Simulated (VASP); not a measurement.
HfC5:

```
CELL_PARAMETERS angstrom
0.00000 3.56479 3.56479
3.56479 0.00000 3.56479
3.56479 3.56479 0.00000
ATOMIC_POSITIONS crystal
Hf 0.75000 0.75000 0.75000
C 0.00000 0.00000 0.00000
C 0.42796 0.42796 0.42796
C 0.42796 0.42796 0.71611
C 0.42796 0.71611 0.42796
C 0.71611 0.42796 0.42796
```

The cell was generated, and may not be a known phase.

```yaml
Program: VASP 6.6.1
Task: relaxation of cell and atoms
Functional: PBE
Potentials_or_basis: VASP PAW PBE potentials, release 64 (Hf_pv, C)
Cutoff: 600 eV
k_mesh: 4 × 4 × 4
Occupations: gaussian, width 0.1 eV
Spin: no spin polarisation
```

At the start: pressure -9.4 GPa; volume 15.10 Å³/atom.

**Question.** Where does the relaxation end?

**Answer.** Over 7 steps the energy falls by 866.2 meV/atom and the volume is 9.49 Å³/atom (-37.1 %); space group F-43m (No. 216, to 0.1 Å) before and after.

The path:
```tsv
step	energy change (eV)	largest force (eV/Å)	pressure (GPa)	volume (Å³)
1	0.0000	6.9830	-9.45	90.60
2	-1.1453	3.8241	-33.21	79.42
3	-2.0399	1.1827	-27.14	84.93
4	-5.1761	0.6595	-3.15	57.26
5	-5.1786	0.6462	-2.09	56.82
6	-5.1606	1.0010	2.13	57.15
7	-5.1969	0.0049	-0.42	56.96
```

Final structure:
```yaml
crystal:
  lattice:
    - [0.00000, 3.05386, 3.05386]
    - [3.05386, 0.00000, 3.05386]
    - [3.05386, 3.05386, 0.00000]
  atoms:
    - { symbol: Hf, position: [0.75000, 0.75000, 0.75000] }
    - { symbol: C, position: [0.00000, 0.00000, 0.00000] }
    - { symbol: C, position: [0.40809, 0.40809, 0.40809] }
    - { symbol: C, position: [0.40809, 0.40809, 0.77574] }
    - { symbol: C, position: [0.40809, 0.77574, 0.40809] }
    - { symbol: C, position: [0.77574, 0.40809, 0.40809] }
```

Caveat: the k points lie up to 0.45 Å⁻¹ apart in the final cell, too coarse for converged energies and pressures of a metal; the volume moved by over 15 % at a fixed basis, so the end points are rough.

Timing: the PBE cell relaxation behind this (6 atoms in its input) needed 2.4 min of wall time on one MPI rank of Intel Xeon 8481C. The command was `mpirun -np 1 vasp_std > vasp.out`. The host was shared with other jobs.
